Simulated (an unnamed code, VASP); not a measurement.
**BaO: VASP beside the unnamed code**

The input POSCAR:

```
BaO
1.0
    0.0000000000      2.7719426821      2.7719426821
    2.7719426821      0.0000000000      2.7719426821
    2.7719426821      2.7719426821      0.0000000000
Ba O
1 1
Direct
    0.0000000000      0.0000000000      0.0000000000
    0.5000000000      0.5000000000      0.5000000000
```

File INCAR.step1:

```
PREC = Accurate
ENCUT = 520
EDIFF = 1E-5
ISMEAR = 0
SIGMA = 0.01
LREAL = F
LASPH = T
NELM = 120
ALGO = Normal
ISIF = 2
LWAVE = T
LCHARG = F
GGA = PE
NBANDS = 15
GGA_COMPAT = F
```

Contents of INCAR.step2:

```
PREC = Accurate
ENCUT = 520
EDIFF = 1E-6
ISMEAR = 0
SIGMA = 0.01
LREAL = F
LASPH = T
NELM = 120
ALGO = Normal
ISIF = 2
LWAVE = F
LCHARG = F
GGA = PE
LHFCALC = T
HFSCREEN = 0.2079
PRECFOCK = Normal
ISTART = 1
NBANDS = 15
GGA_COMPAT = F
```

KPOINTS

```
regular mesh
0
Gamma
  6 6 6
```

Input for the unnamed code:

```yaml
crystal:
  lattice:
    - [0.0, 2.7719426821, 2.7719426821]
    - [2.7719426821, 0.0, 2.7719426821]
    - [2.7719426821, 2.7719426821, 0.0]
  atoms:
    - { symbol: Ba, position: [0.0, 0.0, 0.0] }
    - { symbol: O, position: [0.5, 0.5, 0.5] }
kpoints:
  mp_grid: { grid: [6, 6, 6] }
  band_path:
    path:
      - [0.0, 0.0, 0.0]
      - [0.5, 0.0, 0.5]
      - [0.625, 0.25, 0.625]
      - [0.375, 0.375, 0.75]
      - [0.5, 0.5, 0.5]
      - [0.5, 0.25, 0.75]
      - [0.0, 0.5, 0.5]
    npoints: 1
hamiltonian:
  xc: hse06
scf:
  occupations: { method: fixed }
  n_extra_bands: 4
output:
  forces: true
  stress: true
  eigenvalues: true
```

Alike in both runs: task single point; functional HSE06; k mesh 6 × 6 × 6; no spin polarisation.

|  | VASP | unnamed code |
| --- | --- | --- |
| version | VASP 6.6.1 | unnamed code |
| potentials or method | VASP PAW PBE potentials, release 64 (Ba_sv, O) | plane waves, PAW |
| plane-wave cutoff (eV) | 520 | 420 |
| occupations | gaussian, width 0.01 eV | fixed |
| valence electrons in the cell | 16 | 16 |

|  | VASP | unnamed code | unnamed code less VASP |
| --- | --- | --- | --- |
| gap on the k mesh at the Fermi level (eV) | 3.26 | 3.32 | +0.066 |
| pressure (GPa) | 1.1 | -0.5 | -1.59 |

The unnamed code's warnings: stress exchange threshold loose, stress scf threshold loose.

Neither program's run includes spin-orbit coupling.

Run times:

- unnamed code: 57 s of wall time on 2 threads of an Arm Neoverse V1, started by `dft run input.yaml --threads 2 --pin off --max-ram 2211MiB --backend cpu --events-out ev --progress --plain --runs-dir out`.

Each time is that of a single run on a host shared with other jobs, which can slow it. A run may also have computed things that aren't shown. The unnamed code was a development build.
